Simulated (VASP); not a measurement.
# Ti (P6_3/mmc) in VASP: a series of runs

Ti is run at these levels: PBEsol; tasks: single point, relaxation of cell and atoms.

Program: VASP 6.6.1. These are calculated values, not measurements. Logs are shortened: lines on timing, memory, paths and dates and some standing lists are left out, and cuts for length are marked.

### 1 The cell of the first run

It takes space group P6_3/mmc (No. 194, hexagonal). Conventional cell: a = 2.900 Å, b = 2.900 Å, c = 4.587 Å, α = 90.00°, β = 90.00°, γ = 120.00°. Ti (site symmetry -6m2) has 12 Ti at 2.84 to 2.90 Å within 3.7 Å.

### 2 Single point, PBEsol

The input, INCAR:

```
PREC = Accurate ; ENCUT = 500
EDIFF = 1E-6 ; ISMEAR = -1
SIGMA = 0.02 ; LREAL = F
LASPH = T ; NELM = 120
ALGO = Normal ; ISIF = 2
LWAVE = F ; LCHARG = T
GGA = PS ; LELF = T
LVHAR = T ; NBANDS = 19
GGA_COMPAT = F
```

The input, KPOINTS:

```
Automatic mesh
0
Gamma
  9 9 5
```

The input, POSCAR:

```
Ti
1.0
    2.8998473745      0.0000000000      0.0000000000
   -1.4499236873      2.5113414935      0.0000000000
    0.0000000000      0.0000000000      4.5874347271
Ti
2
Direct
    0.3333333333      0.6666666667      0.2500000000
    0.6666666667      0.3333333333      0.7500000000
```

Potentials or basis: VASP PAW PBE potentials, release 64 (Ti_sv).

Run with:

```console
cat potpaw_PBE.64/Ti_sv/POTCAR > POTCAR
mpirun -np 1 vasp_std > vasp.out
```

OUTCAR:

```text
PREC = Accurate
   ENCUT = 500
   EDIFF = 1E-6
   ISMEAR = -1
   LREAL = F
   LASPH = T
   NELM = 120
   ISIF = 2
   GGA = PS

 ion  position               nearest neighbor table
   1  0.333  0.667  0.250-   2 2.84   2 2.84   2 2.84   2 2.84   2 2.84   2 2.84
   2  0.667  0.333  0.750-   1 2.84   1 2.84   1 2.84   1 2.84   1 2.84   1 2.84

  LATTYP: Found a hexagonal cell.
 ALAT       =     2.8998473745
 C/A-ratio  =     1.5819573014

  Lattice vectors:

 A1 = (   2.8998473745,   0.0000000000,   0.0000000000)
 A2 = (  -1.4499236873,   2.5113414935,   0.0000000000)
 A3 = (   0.0000000000,   0.0000000000,   4.5874347271)

Analysis of symmetry for initial positions (statically):
=====================================================================
 Subroutine PRICEL returns:
 Original cell was already a primitive cell.

 Routine SETGRP: Setting up the symmetry group for a
 hexagonal supercell.

 Subroutine GETGRP returns: Found 24 space group operations
 (whereof 12 operations were pure point group operations)
 out of a pool of 24 trial point group operations.

The static configuration has the point symmetry D_3d.
 The point group associated with its full space group is D_6h.

Analysis of symmetry for dynamics (positions and initial velocities):
=====================================================================
 Subroutine PRICEL returns:
 Original cell was already a primitive cell.

 Routine SETGRP: Setting up the symmetry group for a
 hexagonal supercell.

 Subroutine GETGRP returns: Found 24 space group operations
 (whereof 12 operations were pure point group operations)
 out of a pool of 24 trial point group operations.

The dynamic configuration has the point symmetry D_3d.
 The point group associated with its full space group is D_6h.

 Subroutine INISYM returns: Found 24 space group operations
 (whereof 12 operations are pure point group operations),
 and found     1 'primitive' translations

----------------------------------------------------------------------------------------

                                     Primitive cell

  volume of cell :      33.4080

  direct lattice vectors                    reciprocal lattice vectors
     2.899847375  0.000000000  0.000000000     0.344845735  0.199096778  0.000000000
    -1.449923687  2.511341493  0.000000000     0.000000000  0.398193556  0.000000000
     0.000000000  0.000000000  4.587434727     0.000000000  0.000000000  0.217986753

  length of vectors
     2.899847375  2.899847375  4.587434727     0.398193556  0.398193556  0.217986753

  position of ions in fractional coordinates (direct lattice)
     0.333333333  0.666666667  0.250000000
     0.666666667  0.333333333  0.750000000

  ion indices of the primitive-cell ions
   primitive index   ion index
                 1           1
                 2           2

----------------------------------------------------------------------------------------

 KPOINTS: Automatic mesh

Automatic generation of k-mesh.
 Grid dimensions read from file:
 generate k-points for:    9    9    5

 Generating k-lattice:

  Cartesian coordinates                     Fractional coordinates (reciprocal lattice)
     0.038316193  0.022121864  0.000000000     0.111111111  0.000000000  0.000000000
     0.000000000  0.044243728  0.000000000     0.000000000  0.111111111  0.000000000
     0.000000000  0.000000000  0.043597351     0.000000000  0.000000000  0.200000000

  Length of vectors
     0.044243728  0.044243728  0.043597351

  Shift w.r.t. Gamma in fractional coordinates (k-lattice)
     0.000000000  0.000000000  0.000000000

 Subroutine IBZKPT returns following result:
 ===========================================

 Found     36 irreducible k-points:

 Following reciprocal coordinates:
            Coordinates               Weight
  0.000000  0.000000  0.000000      1.000000
  0.111111 -0.000000  0.000000      6.000000
  0.222222  0.000000  0.000000      6.000000
  0.333333 -0.000000  0.000000      6.000000
  0.444444  0.000000  0.000000      6.000000
  0.111111  0.111111  0.000000      6.000000
[... 16 lines left out ...]
  0.333333  0.222222  0.200000     24.000000
  0.333333  0.333333  0.200000      4.000000
 [... further k-points ...]
   k-points           NKPTS =     36   k-points in BZ     NKDIM =     36   number of bands    NBANDS=     19
   number of dos      NEDOS =    301   number of ions     NIONS =      2
   total plane-waves  NPLWV =  20736
   dimension x,y,z NGX =    24 NGY =   24 NGZ =   36
   dimension x,y,z NGXF=    48 NGYF=   48 NGZF=   72
   ions per type =               2
   NGX,Y,Z   is equivalent  to a cutoff of  13.76, 13.76, 13.05 a.u.
   NGXF,Y,Z  is equivalent  to a cutoff of  27.52, 27.52, 26.09 a.u.
 SYSTEM =  unknown system
   PREC   = accura    normal or accurate (medium, high low for compatibility)
   ISTART =      0    job   : 0-new  1-cont  2-samecut
   ICHARG =      2    charge: 1-file 2-atom 10-const
   ISPIN  =      1    spin polarized calculation?
   LNONCOLLINEAR =      F non collinear calculations
   LSORBIT =      F    spin-orbit coupling
   LASPH  =      T    aspherical Exc in radial PAW
   ENCUT  =  500.0 eV  36.75 Ry    6.06 a.u.   5.29  5.29  8.36*2*pi/ulx,y,z
   NELM   =    120;   NELMIN=  2; NELMDL= -5     # of ELM steps
   EDIFF  = 0.1E-05   stopping-criterion for ELM
   LREAL  =      F    real-space projection
[... 7 lines left out ...]
   TEBEG  =    0.0;   TEEND  =   0.0 temperature during run
   PSTRESS=    0.0 pullay stress
   NELECT =      24.0000    total number of electrons
   NUPDOWN=      -1.0000    fix difference up-down
   EMIN   =  10.00;   EMAX   =-10.00  energy-range for DOS
   EFERMI =   0.00;   METHOD = LEGACY
   ISMEAR =    -1;   SIGMA  =   0.02  broadening in eV -4-tet -1-fermi 0-gaus
   EFERMI_NEDOS =   21; number of points for ismear=-14 and -15
   IALGO  =     38    algorithm
   IMIX   =      4    mixing-type and parameters
     AMIX     =   0.40;   BMIX     =  1.00
     AMIX_MAG =   1.60;   BMIX_MAG =  1.00
  volume/ion in A,a.u.               =      16.70       112.72
  Fermi-wavevector in a.u.,A,eV,Ry     =   1.466206  2.770727 29.249259  2.149760
  Thomas-Fermi vector in A             =   2.581971
   LORBIT       =      0    0 simple, 1 ext, 2 COOP (PROOUT), +10 PAW based schemes
   GGA     = PS    functional components
   LHFCALC =     F    Hartree Fock is set to
   AEXX    =    0.0000 exact exchange contribution
   IVDW    =     0    specifies the selected vdW correction
   LEPSILON=     F    determine dielectric tensor
   LRPA    =     F    only Hartree local field effects (RPA)
 non-spin polarized calculation
  energy-cutoff  :      500.00
  volume of cell :       33.41
 maximum number of plane-waves:       858
 NGX is ok and might be reduce to    24

 number of electron      23.9999999 magnetization

 Free energy of the ion-electron system (eV)
  ---------------------------------------------------
  ext. energy  EPLUGINS =         0.00000000
  ---------------------------------------------------
  free energy    TOTEN  =       -16.68313712 eV

  energy without entropy =      -16.67978542  energy(sigma->0) =      -16.68146127

 E-fermi :   8.6897     XC(G=0): -11.8228

 val. band max:        8.6220638993   @ k =   0.0000   0.0000   0.4000
 cond. band min:       8.7091022229   @ k =   0.2222   0.2222   0.4000
 fundamental gap:      0.0870383236
 Fermi energy:         8.6896716412

 k-point     1 :       0.0000    0.0000    0.0000
  band No.  band energies     occupation
      1     -47.9374      2.00000
      2     -47.7733      2.00000
      3     -24.6836      2.00000
      4     -23.9407      2.00000
      5     -23.9407      2.00000
      6     -23.8669      2.00000
[... 11 lines left out ...]
     18      10.3053      0.00000
     19      11.9358      0.00000

 k-point     2 :       0.1111   -0.0000    0.0000
  band No.  band energies     occupation
      1     -47.9232      2.00000
      2     -47.7678      2.00000
      3     -24.6527      2.00000
      4     -24.0034      2.00000
      5     -23.9615      2.00000
      6     -23.8901      2.00000
[... 11 lines left out ...]
     18      10.1810      0.00000
     19      12.0376      0.00000

 k-point     3 :       0.2222    0.0000    0.0000
  band No.  band energies     occupation
      1     -47.8857      2.00000
      2     -47.7552      2.00000
      3     -24.5679      2.00000
      4     -24.1639      2.00000
      5     -24.0485      2.00000
      6     -24.0117      2.00000
[... 11 lines left out ...]
     18      10.7987      0.00000
     19      12.2109      0.00000

 k-point     4 :       0.3333   -0.0000    0.0000
  band No.  band energies     occupation
      1     -47.8390      2.00000
      2     -47.7446      2.00000
      3     -24.4519      2.00000
      4     -24.3483      2.00000
      5     -24.2196      2.00000
      6     -24.0657      2.00000
[... 11 lines left out ...]
     18      11.6074      0.00000
     19      12.3309      0.00000

 k-point     5 :       0.4444    0.0000    0.0000
  band No.  band energies     occupation
      1     -47.8029      2.00000
      2     -47.7431      2.00000
      3     -24.4689      2.00000
      4     -24.3488      2.00000
      5     -24.3272      2.00000
      6     -24.0998      2.00000
[... 11 lines left out ...]
     18      12.3837      0.00000
     19      12.7237      0.00000
[... 334 lines left out ...]
      2     -47.7489      2.00000
      3     -24.5241      2.00000
      4     -24.3994      2.00000
      5     -24.2340      2.00000
      6     -24.1047      2.00000
[... 11 lines left out ...]
     18      12.3011      0.00000
     19      13.2022      0.00000

 k-point    22 :       0.2222    0.2222    0.2000
  band No.  band energies     occupation
      1     -47.8089      2.00000
      2     -47.7494      2.00000
      3     -24.4535      2.00000
      4     -24.3582      2.00000
      5     -24.1937      2.00000
      6     -24.1481      2.00000
[... 11 lines left out ...]
     18      12.1166      0.00000
     19      12.7827      0.00000

 k-point    23 :       0.3333    0.2222    0.2000
  band No.  band energies     occupation
      1     -47.7796      2.00000
      2     -47.7497      2.00000
      3     -24.4536      2.00000
      4     -24.3798      2.00000
      5     -24.2582      2.00000
      6     -24.1408      2.00000
[... 11 lines left out ...]
     18      12.2815      0.00000
     19      13.8401      0.00000

 k-point    24 :       0.3333    0.3333    0.2000
  band No.  band energies     occupation
      1     -47.7597      2.00000
      2     -47.7597      2.00000
      3     -24.3687      2.00000
      4     -24.3687      2.00000
      5     -24.3582      2.00000
      6     -24.1429      2.00000
[... 11 lines left out ...]
     18      11.9025      0.00000
     19      15.4065      0.00000

 [... further k-points ...]

------------------------ aborting loop because EDIFF is reached ----------------------------------------

  FORCE on cell =-STRESS in cart. coord.  units (eV):
  Direction    XX          YY          ZZ          XY          YZ          ZX
  --------------------------------------------------------------------------------------
  -------------------------------------------------------------------------------------
  Total       -0.0618925     -0.0618925     -0.0597561      0.0000000     -0.0000000      0.0000000
  in kB       -2.9682295     -2.9682295     -2.8657734      0.0000000     -0.0000000      0.0000000
  external PRESSURE =      -2.9340775 kB  Pullay stress =       0.0000000 kB

 VOLUME and BASIS-vectors are now :
 -----------------------------------------------------------------------------
  energy-cutoff  :      500.00
  volume of cell :       33.41
      direct lattice vectors                 reciprocal lattice vectors
     2.899847375  0.000000000  0.000000000     0.344845735  0.199096778  0.000000000
    -1.449923687  2.511341493  0.000000000     0.000000000  0.398193556  0.000000000
     0.000000000  0.000000000  4.587434727     0.000000000  0.000000000  0.217986753

 POSITION                                       TOTAL-FORCE (eV/Angst)
 -----------------------------------------------------------------------------------
     -0.00000      1.67423      1.14686         0.000000      0.000000      0.000000
      1.44992      0.83711      3.44058        -0.000000     -0.000000      0.000000
 -----------------------------------------------------------------------------------
    total drift:                                0.000000     -0.000000      0.000000

  FREE ENERGIE OF THE ION-ELECTRON SYSTEM (eV)
  ---------------------------------------------------
  free  energy   TOTEN  =       -16.6831371181 eV

  energy  without entropy=      -16.6797854217  energy(sigma->0) =      -16.68146127
```

Wall time 22 s (1 thread of Intel Xeon 8481C, shared host); peak memory 0.16 GiB.

What came out:

| Quantity | Value |
| --- | --- |
| Free energy | -16.6831 eV |
| Pressure | -0.3 GPa |
| Band gap on the k mesh | zero (bands 12 and 13 overlap by 1.08 eV) |

Caveat: the PAW data sets were made with another functional, which shifts forces and pressure a little.

### 3 Relaxation of cell and atoms, PBEsol

This run uses another cell than the first one, of 17.64 Å³/atom.

The input, INCAR:

```
PREC = Accurate
ENCUT = 500
EDIFF = 1E-7
ISMEAR = -1
SIGMA = 0.02
LREAL = False
LASPH = True
NELM = 120
ALGO = Normal
ISIF = 3
LWAVE = False
LCHARG = False
GGA = PS
IBRION = 2
NSW = 80
EDIFFG = -0.02
GGA_COMPAT = False
NELMIN = 4
```

The input, KPOINTS:

```
regular mesh
0
Gamma
  9 9 5
```

The input, POSCAR:

```
Ti
1.0
    2.9500000000      0.0000000000      0.0000000000
   -1.4750000000      2.5547750000      0.0000000000
    0.0000000000      0.0000000000      4.6800000000
Ti
2
Direct
    0.3333333333      0.6666666667      0.2500000000
    0.6666666667      0.3333333333      0.7500000000
```

Potentials or basis: VASP PAW PBE potentials, release 64 (Ti_sv).

Run with:

```console
cat potpaw_PBE.64/Ti_sv/POTCAR > POTCAR
mpirun -np 1 vasp_std > vasp.out
```

Run time: 45 s. Hardware: 1 thread of Intel Xeon 8481C, shared host; peak memory 0.16 GiB.

The run converged. Its results:

```
Free energy                           : -16.6842 eV
Relaxed volume                        : 16.67 Å³/atom
Relaxed cell                          : a = 2.898 Å, b = 2.898 Å, c = 4.585 Å, α = 90.00°, β = 90.00°, γ = 120.00°
Space group after relaxing (to 0.1 Å) : P6_3/mmc (No. 194)
Energy gained by relaxing             : 19.4 meV/atom
Ionic steps                           : 3
Pressure after relaxing               : 0.0 GPa
Band gap on the k mesh                : zero (bands 12 and 13 overlap by 1.08 eV)
```

The path:
```tsv
step	energy change (eV)	largest force (eV/Å)	pressure (GPa)	volume (Å³)
1	0.0000	0.0000	-6.14	35.27
2	-0.0151	0.0000	5.56	31.93
3	-0.0388	0.0000	-0.04	33.35
```

Final structure:
```cif
data_structure
_symmetry_space_group_name_H-M 'P 1'
_symmetry_Int_Tables_number 1
_cell_length_a 2.8979
_cell_length_b 2.8979
_cell_length_c 4.5849
_cell_angle_alpha 90.000
_cell_angle_beta 90.000
_cell_angle_gamma 120.000
_cell_volume 33.35
loop_
_atom_site_label
_atom_site_type_symbol
_atom_site_fract_x
_atom_site_fract_y
_atom_site_fract_z
_atom_site_occupancy
Ti1 Ti 0.33333 0.66667 0.25000 1
Ti2 Ti 0.66667 0.33333 0.75000 1
```

Levels at points of the mesh, in eV from the Fermi level:
| k point | band 9 | band 10 | band 11 | band 12 | band 13 | band 14 | band 15 | band 16 |
| --- | --- | --- | --- | --- | --- | --- | --- | --- |
| (0.00, 0.00, 0.00) | -6.37 | -2.86 | 0.73 | 0.73 | 0.84 | 0.86 | 1.27 | 1.27 |

Caveat: the PAW data sets were made with another functional, which shifts forces and pressure a little.

The gap in the log of VASP goes by the Fermi energy; the results here count the filled bands.